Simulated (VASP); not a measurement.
# Ta2Al5 (P6/mmm) in VASP: relaxation of cell and atoms with PBE

Aim: the relaxation of cell and atoms of Ta2Al5 with PBE.

Program: VASP 6.6.1. These are calculated values, not measurements. Logs are shortened: lines on timing, memory, paths and dates and some standing lists are left out, and cuts for length are marked.

**1. The cell of the first run**

Symmetry: P6/mmm, No. 191, hexagonal system. The conventional cell has a = 4.323 Å, b = 4.323 Å, c = 7.721 Å, α = 90.00°, β = 90.00°, γ = 120.00°. Ta (site symmetry -6m2) has 3 Ta at 2.50 Å and 2 Al at 2.87 Å within 3.3 Å. Al (site symmetry 3m) has 7 Al at 1.98 to 2.69 Å within 2.7 Å. Al (site symmetry 6/mmm) has 12 Al at 2.69 Å within 3.5 Å.

The cell was generated, and may not be a known phase.

**2. Relaxation of cell and atoms, PBE**

Input file INCAR:

```
PREC = Accurate
ENCUT = 500
EDIFF = 1E-7
ISMEAR = 0
SIGMA = 0.2
LREAL = False
LASPH = True
NELM = 120
ALGO = Normal
ISIF = 3
LWAVE = False
LCHARG = False
GGA = PE
IBRION = 2
NSW = 36
EDIFFG = -0.08
GGA_COMPAT = False
NELMIN = 4
```

Input file KPOINTS:

```
Automatic mesh
0
Gamma
  4 4 2
```

Input file POSCAR:

```
Ta2Al5
1.0
    4.3234480500      0.0000000000      0.0000000000
   -2.1617240200      3.7442158400      0.0000000000
    0.0000000000      0.0000000000      7.7205948400
Ta Al
2 5
Direct
    0.3333333300      0.6666666700      0.0000000000
    0.6666666700      0.3333333300      0.0000000000
    0.3333333300      0.6666666700      0.6281874900
    0.3333333300      0.6666666700      0.3718125100
    0.6666666700      0.3333333300      0.3718125100
    0.6666666700      0.3333333300      0.6281874900
    0.0000000000      0.0000000000      0.5000000000
```

Potentials or basis: VASP PAW PBE potentials, release 64 (Ta_pv, Al).

On the command line:

```
cat potpaw_PBE.64/Ta_pv/POTCAR potpaw_PBE.64/Al/POTCAR > POTCAR
mpirun -np 1 vasp_std > vasp.out
```

OUTCAR:

```text
PREC = Accurate
   ENCUT = 500
   EDIFF = 1E-7
   ISMEAR = 0
   LREAL = False
   LASPH = True
   NELM = 120
   ISIF = 3
   GGA = PE
   IBRION = 2
   NSW = 36
   EDIFFG = -0.08
   NELMIN = 4

 ion  position               nearest neighbor table
   1  0.333  0.667  0.000-   2 2.50   2 2.50   2 2.50   4 2.87   3 2.87
   2  0.667  0.333  0.000-   1 2.50   1 2.50   1 2.50   6 2.87   5 2.87
   3  0.333  0.667  0.628-   4 1.98   6 2.50   6 2.50   6 2.50   7 2.69   7 2.69   7 2.69   1 2.87
                             5 3.19   5 3.19   5 3.19
   4  0.333  0.667  0.372-   3 1.98   5 2.50   5 2.50   5 2.50   7 2.69   7 2.69   7 2.69   1 2.87
                             6 3.19   6 3.19   6 3.19
   5  0.667  0.333  0.372-   6 1.98   4 2.50   4 2.50   4 2.50   7 2.69   7 2.69   7 2.69   2 2.87
                             3 3.19   3 3.19   3 3.19
   6  0.667  0.333  0.628-   5 1.98   3 2.50   3 2.50   3 2.50   7 2.69   7 2.69   7 2.69   2 2.87
                             4 3.19   4 3.19   4 3.19
   7  0.000  0.000  0.500-   3 2.69   4 2.69   5 2.69   6 2.69   3 2.69   4 2.69   5 2.69   6 2.69
                             5 2.69   6 2.69   3 2.69   4 2.69

  LATTYP: Found a hexagonal cell.
 ALAT       =     4.3234480500
 C/A-ratio  =     1.7857494182

  Lattice vectors:

 A1 = (   4.3234480500,   0.0000000000,   0.0000000000)
 A2 = (  -2.1617240200,   3.7442158400,   0.0000000000)
 A3 = (   0.0000000000,   0.0000000000,   7.7205948400)

Analysis of symmetry for initial positions (statically):
=====================================================================
 Subroutine PRICEL returns:
 Original cell was already a primitive cell.

 Routine SETGRP: Setting up the symmetry group for a
 hexagonal supercell.

 Subroutine GETGRP returns: Found 24 space group operations
 (whereof 24 operations were pure point group operations)
 out of a pool of 24 trial point group operations.

The static configuration has the point symmetry D_6h.

Analysis of symmetry for dynamics (positions and initial velocities):
=====================================================================
 Subroutine PRICEL returns:
 Original cell was already a primitive cell.

 Routine SETGRP: Setting up the symmetry group for a
 hexagonal supercell.

 Subroutine GETGRP returns: Found 24 space group operations
 (whereof 24 operations were pure point group operations)
 out of a pool of 24 trial point group operations.

The dynamic configuration has the point symmetry D_6h.

 Subroutine INISYM returns: Found 24 space group operations
 (whereof 24 operations are pure point group operations),
 and found     1 'primitive' translations

----------------------------------------------------------------------------------------

                                     Primitive cell

  volume of cell :     124.9804

  direct lattice vectors                    reciprocal lattice vectors
     4.323448050  0.000000000  0.000000000     0.231296870  0.133539310  0.000000000
    -2.161724020  3.744215840  0.000000000     0.000000000  0.267078620  0.000000000
     0.000000000  0.000000000  7.720594840     0.000000000  0.000000000  0.129523699

  length of vectors
     4.323448050  4.323448045  7.720594840     0.267078620  0.267078620  0.129523699

  position of ions in fractional coordinates (direct lattice)
     0.333333330  0.666666670  0.000000000
     0.666666670  0.333333330  0.000000000
     0.333333330  0.666666670  0.628187490
     0.333333330  0.666666670  0.371812510
     0.666666670  0.333333330  0.371812510
     0.666666670  0.333333330  0.628187490
     0.000000000  0.000000000  0.500000000

  ion indices of the primitive-cell ions
   primitive index   ion index
                 1           1
                 2           2
                 3           3
                 4           4
                 5           5
                 6           6
                 7           7

----------------------------------------------------------------------------------------

 KPOINTS: Automatic mesh

Automatic generation of k-mesh.
 Grid dimensions read from file:
 generate k-points for:    4    4    2

 Generating k-lattice:

  Cartesian coordinates                     Fractional coordinates (reciprocal lattice)
     0.057824217  0.033384827  0.000000000     0.250000000  0.000000000  0.000000000
     0.000000000  0.066769655  0.000000000     0.000000000  0.250000000  0.000000000
     0.000000000  0.000000000  0.064761849     0.000000000  0.000000000  0.500000000

  Length of vectors
     0.066769655  0.066769655  0.064761849

  Shift w.r.t. Gamma in fractional coordinates (k-lattice)
     0.000000000  0.000000000  0.000000000

 Subroutine IBZKPT returns following result:
 ===========================================

 Found      8 irreducible k-points:

 Following reciprocal coordinates:
            Coordinates               Weight
  0.000000  0.000000  0.000000      1.000000
  0.250000  0.000000  0.000000      6.000000
  0.500000  0.000000  0.000000      3.000000
  0.250000  0.250000  0.000000      6.000000
  0.000000  0.000000  0.500000      1.000000
  0.250000  0.000000  0.500000      6.000000
  0.500000  0.000000  0.500000      3.000000
  0.250000  0.250000  0.500000      6.000000
   k-points           NKPTS =      8   k-points in BZ     NKDIM =      8   number of bands    NBANDS=     22
   number of dos      NEDOS =    301   number of ions     NIONS =      7
   total plane-waves  NPLWV =  57344
   dimension x,y,z NGX =    32 NGY =   32 NGZ =   56
   dimension x,y,z NGXF=    64 NGYF=   64 NGZF=  112
   ions per type =               2   5
   NGX,Y,Z   is equivalent  to a cutoff of  12.30, 12.30, 12.06 a.u.
   NGXF,Y,Z  is equivalent  to a cutoff of  24.61, 24.61, 24.12 a.u.
 SYSTEM =  unknown system
   PREC   = accura    normal or accurate (medium, high low for compatibility)
   ISTART =      0    job   : 0-new  1-cont  2-samecut
   ICHARG =      2    charge: 1-file 2-atom 10-const
   ISPIN  =      1    spin polarized calculation?
   LNONCOLLINEAR =      F non collinear calculations
   LSORBIT =      F    spin-orbit coupling
   LASPH  =      T    aspherical Exc in radial PAW
   ENCUT  =  500.0 eV  36.75 Ry    6.06 a.u.   7.88  7.88 14.08*2*pi/ulx,y,z
   NELM   =    120;   NELMIN=  4; NELMDL= -5     # of ELM steps
   EDIFF  = 0.1E-06   stopping-criterion for ELM
   LREAL  =      F    real-space projection
   EDIFFG = -.8E-01   stopping-criterion for IOM
   NSW    =     36    number of steps for IOM
   IBRION =      2    ionic relax: 0-MD 1-quasi-New 2-CG
   NFREE  =      1    steps in history (QN), initial steepest desc. (CG)
   ISIF   =      3    stress and relaxation
   ISYM   =      2    0-nonsym 1-usesym 2-fastsym
   POTIM  = 0.5000    time-step for ionic-motion
   TEBEG  =    0.0;   TEEND  =   0.0 temperature during run
   PSTRESS=    0.0 pullay stress
   NELECT =      37.0000    total number of electrons
   NUPDOWN=      -1.0000    fix difference up-down
   EMIN   =  10.00;   EMAX   =-10.00  energy-range for DOS
   EFERMI =   0.00;   METHOD = LEGACY
   ISMEAR =     0;   SIGMA  =   0.20  broadening in eV -4-tet -1-fermi 0-gaus
   EFERMI_NEDOS =   21; number of points for ismear=-14 and -15
   IALGO  =     38    algorithm
   IMIX   =      4    mixing-type and parameters
     AMIX     =   0.40;   BMIX     =  1.00
     AMIX_MAG =   1.60;   BMIX_MAG =  1.00
  volume/ion in A,a.u.               =      17.85       120.49
  Fermi-wavevector in a.u.,A,eV,Ry     =   1.091092  2.061865 16.197493  1.190482
  Thomas-Fermi vector in A             =   2.227330
   LORBIT       =      0    0 simple, 1 ext, 2 COOP (PROOUT), +10 PAW based schemes
   GGA     = PE    functional components
   LHFCALC =     F    Hartree Fock is set to
   AEXX    =    0.0000 exact exchange contribution
   IVDW    =     0    specifies the selected vdW correction
   LEPSILON=     F    determine dielectric tensor
   LRPA    =     F    only Hartree local field effects (RPA)
 conjugate gradient relaxation of ions
 non-spin polarized calculation
 Gauss-broadening in eV      SIGMA  =   0.20
  energy-cutoff  :      500.00
  volume of cell :      124.98
 maximum number of plane-waves:      3194
 NGX is ok and might be reduce to    32

--------------------------------------- Ionic step        1  -------------------------------------------

 number of electron      36.9999999 magnetization

 Free energy of the ion-electron system (eV)
  ---------------------------------------------------
  ext. energy  EPLUGINS =         0.00000000
  ---------------------------------------------------
  free energy    TOTEN  =       -31.20274586 eV

  energy without entropy =      -31.01654943  energy(sigma->0) =      -31.10964765

 E-fermi :   6.2839     XC(G=0): -10.4476

 val. band max:        6.2828600845   @ k =   0.5000   0.0000   0.5000
 cond. band min:       6.2913599030   @ k =   0.2500   0.2500   0.0000
 fundamental gap:      0.0084998185
 Fermi energy:         6.2839454049

 k-point     1 :       0.0000    0.0000    0.0000
  band No.  band energies     occupation
      1     -27.9920      2.00000
      2     -27.9920      2.00000
      3     -27.5231      2.00000
      4     -27.0556      2.00000
      5     -26.3788      2.00000
      6     -26.3788      2.00000
[... 227 lines left out ...]
  energy  without entropy=      -31.0165494319  energy(sigma->0) =      -31.10964765

--------------------------------------- Ionic step        2  -------------------------------------------

 number of electron      37.0000012 magnetization

 E-fermi :   3.1718     XC(G=0):  -8.9594

 val. band max:        3.1495893823   @ k =   0.2500   0.0000   0.5000
 cond. band min:       3.2369241142   @ k =   0.2500   0.0000   0.0000
 fundamental gap:      0.0873347320
 Fermi energy:         3.1717820196

 k-point     1 :       0.0000    0.0000    0.0000
  band No.  band energies     occupation
      1     -31.1817      2.00000
      2     -31.1817      2.00000
      3     -31.1559      2.00000
      4     -30.9910      2.00000
      5     -30.5239      2.00000
      6     -30.5239      2.00000
[... 473 lines left out ...]
  energy  without entropy=      -37.1767714844  energy(sigma->0) =      -37.21086809

--------------------------------------- Ionic step        9  -------------------------------------------

 number of electron      37.0000003 magnetization

 Free energy of the ion-electron system (eV)
  ---------------------------------------------------
  ext. energy  EPLUGINS =         0.00000000
  ---------------------------------------------------
  free energy    TOTEN  =       -37.25481933 eV

  energy without entropy =      -37.18503924  energy(sigma->0) =      -37.21992928

 E-fermi :   5.0934     XC(G=0):  -9.8861

 val. band max:        5.0753747500   @ k =   0.5000   0.0000   0.0000
 cond. band min:       5.2414872227   @ k =   0.0000   0.0000   0.5000
 fundamental gap:      0.1661124726
 Fermi energy:         5.0933736552

 k-point     1 :       0.0000    0.0000    0.0000
  band No.  band energies     occupation
      1     -29.1089      2.00000
      2     -29.1089      2.00000
      3     -28.9490      2.00000
      4     -28.6537      2.00000
      5     -28.0280      2.00000
      6     -28.0280      2.00000
[... 223 lines left out ...]
  FREE ENERGIE OF THE ION-ELECTRON SYSTEM (eV)
  ---------------------------------------------------
  free  energy   TOTEN  =       -37.2548193313 eV

  energy  without entropy=      -37.1850392372  energy(sigma->0) =      -37.21992928

 reached required accuracy - stopping structural energy minimisation
```

Run time: 6 min. Hardware: 1 thread of Intel Xeon 8481C, shared host; peak memory 0.24 GiB.

Results:

```
Free energy                           : -37.2548 eV
Relaxed volume                        : 20.84 Å³/atom
Relaxed cell                          : a = 4.547 Å, b = 4.547 Å, c = 8.147 Å, α = 90.00°, β = 90.00°, γ = 120.00°
Space group after relaxing (to 0.1 Å) : P6/mmm (No. 191)
Energy gained by relaxing             : 864.6 meV/atom
Ionic steps                           : 9
Pressure after relaxing               : 0.1 GPa
Largest force after relaxing          : 0.058 eV/Å
Band gap on the k mesh                : zero (an odd number of electrons rules out a gap without spin polarisation)
```

Forces in eV/Å, atoms in the order of the input:
```
Ta   0.000  0.000  0.000
Ta   0.000  0.000  0.000
Al   0.000  0.000  0.058
Al   0.000  0.000 -0.058
Al   0.000  0.000 -0.058
Al   0.000  0.000  0.058
Al   0.000  0.000  0.000
```

The path:
```csv
step,energy change (eV),largest force (eV/Å),pressure (GPa),volume (Å³)
1,0.0000,9.7560,26.76,124.98
2,-4.1899,0.1306,-10.09,186.68
3,-5.8113,0.4678,-3.95,154.91
4,-5.8454,0.4630,-3.31,153.74
5,-5.8352,0.9344,-1.15,149.00
6,-5.8583,0.6590,-2.35,151.53
7,-6.0392,0.3067,-0.03,146.13
8,-6.0422,0.2386,0.36,145.40
9,-6.0521,0.0582,0.14,145.90
```

Final structure:
```
CELL_PARAMETERS angstrom
4.54737 0.00000 0.00000
-2.27369 3.93814 0.00000
0.00000 0.00000 8.14724
ATOMIC_POSITIONS crystal
Ta 0.33333 0.66667 0.00000
Ta 0.66667 0.33333 0.00000
Al 0.33333 0.66667 0.66794
Al 0.33333 0.66667 0.33206
Al 0.66667 0.33333 0.33206
Al 0.66667 0.33333 0.66794
Al 0.00000 0.00000 0.50000
```

Levels at points of the mesh, in eV from the Fermi level:
| k point | band 15 | band 16 | band 17 | band 18 | band 19 | band 20 | band 21 | band 22 |
| --- | --- | --- | --- | --- | --- | --- | --- | --- |
| (0.00, 0.00, 0.00) | -1.15 | -0.72 | -0.72 | 0.60 | 0.75 | 0.75 | 0.95 | 1.20 |
| (0.50, 0.00, 0.00) | -1.84 | -1.52 | -0.80 | -0.51 | -0.02 | 0.72 | 0.81 | 1.21 |
| (0.00, 0.00, 0.50) | -0.69 | -0.51 | -0.42 | 0.15 | 0.15 | 0.24 | 0.24 | 0.48 |
| (0.50, 0.00, 0.50) | -1.75 | -1.40 | -0.93 | -0.76 | -0.54 | -0.46 | 0.30 | 0.64 |

Caveat: the k points lie up to 0.40 Å⁻¹ apart in the final cell, too coarse for converged energies and pressures of a metal; the volume moved by over 15 % at a fixed basis, so the end points are rough; spin-orbit coupling is left out, which moves the levels of the heavy elements; the relaxation stopped at a loose force limit of 0.08 eV/Å, so its end isn't a converged minimum.

The gap in the log of VASP goes by the Fermi energy; the results here count the filled bands.